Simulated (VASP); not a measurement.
Here is a VASP 6.6.1 calculation.

Contents of INCAR:

```
PREC = Accurate
ENCUT = 500
EDIFF = 1E-6
ISMEAR = -1
SIGMA = 0.1
LREAL = F
LASPH = T
NELM = 120
ALGO = Normal
ISIF = 2
LWAVE = F
LCHARG = F
NBANDS = 15
GGA_COMPAT = F
```

The input KPOINTS:

```
Automatic mesh
0
Gamma
  4 5 5
```

The input POSCAR:

```
TiSi
1.0
    3.7989490000      0.0000000000      0.0000000000
    0.0000000000      1.8066970000      2.1394810000
    0.0000000000     -1.8066970000      2.1394810000
Ti Si
1 1
Direct
    0.0218145311      0.0060906596      0.0346635736
    0.4878898859      0.5541330741      0.5504416986
```

Potentials or basis: VASP PAW LDA potentials, release 64 (Ti_sv, Si).

The run is started by

```bash
$ cat potpaw_LDA.64/Ti_sv/POTCAR potpaw_LDA.64/Si/POTCAR > POTCAR
$ mpirun -np 1 vasp_std > vasp.out
```

Task: What does it give for the largest force?

Result: 1.022 eV/Å.

Task: Estimate the band gap on the k mesh.

Result: Zero (bands 8 and 9 overlap by 1.07 eV).

Forces on the atoms (eV/Å):
```
Ti  -0.950  0.358  0.118
Si   0.950 -0.358 -0.118
```

Caveat: the k points lie up to 0.46 Å⁻¹ apart, too coarse for converged energies and pressures of a metal; forces of over 1 eV/Å act on the atoms, so gaps and moduli don't describe the material at rest.

Cost: the LDA single point behind this (2 atoms in its input) took 13 s on one MPI rank of Intel Xeon (Emerald Rapids). The host was shared with other jobs, which can slow a run.
